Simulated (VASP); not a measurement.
## Si: relaxation of cell and atoms with LDA

Crystal: Si.

```
Si
1.0
     0.00000    2.70097    2.70097
     2.70097    0.00000    2.70097
     2.70097    2.70097    0.00000
Si
2
Direct
  0.75000 0.75000 0.75000
  0.50000 0.50000 0.50000
```

- Program: VASP 6.6.1
- Task: relaxation of cell and atoms
- Functional: LDA
- Potentials or basis: VASP PAW LDA potentials, release 64 (Si)
- Cutoff: 500 eV
- k mesh: 12 × 12 × 12
- Occupations: gaussian, width 0.02 eV
- Spin: no spin polarisation
- Dipole correction: no
- Further INCAR settings: ALGO = Normal; EDIFF = 1e-07; IBRION = 2; EDIFFG = -0.005; NSW = 100; ISIF = 3

| Item | Value |
| --- | --- |
| Relaxed volume | 19.72 Å³/atom |
| Relaxed cell | a = 3.821 Å, b = 3.821 Å, c = 3.821 Å, α = 60.00°, β = 60.00°, γ = 60.00° |
| Space group after relaxing (to 0.1 Å) | Fd-3m (No. 227) |
| Energy gained by relaxing | 0.0 meV/atom |
| Ionic steps | 2 |
| Pressure after relaxing | 0.0 GPa |
| Band gap on the k mesh | 0.44 eV (least direct gap 2.53 eV) |

Final structure:
```
Si
1.0
     0.00000    2.70172    2.70172
     2.70172    0.00000    2.70172
     2.70172    2.70172    0.00000
Si
2
Direct
  0.75000 0.75000 0.75000
  0.50000 0.50000 0.50000
```

Levels at points of the mesh, in eV from the valence-band top:
```csv
k point,band 2,band 3,band 4,band 5,band 6,band 7
"(0.00, 0.00, 0.00)",0.00,0.00,0.00,2.53,2.53,2.53
"(0.50, 0.00, 0.00)",-7.06,-1.21,-1.21,1.48,3.29,3.29
"(0.50, 0.50, 0.00)",-7.86,-2.89,-2.89,0.58,0.58,10.11
```

Run time: 15 s on 1 thread of Intel(R) Xeon(R) Processor (Emerald Rapids) (shared host), peak memory 0.14 GiB.

A k mesh can miss the band edges.
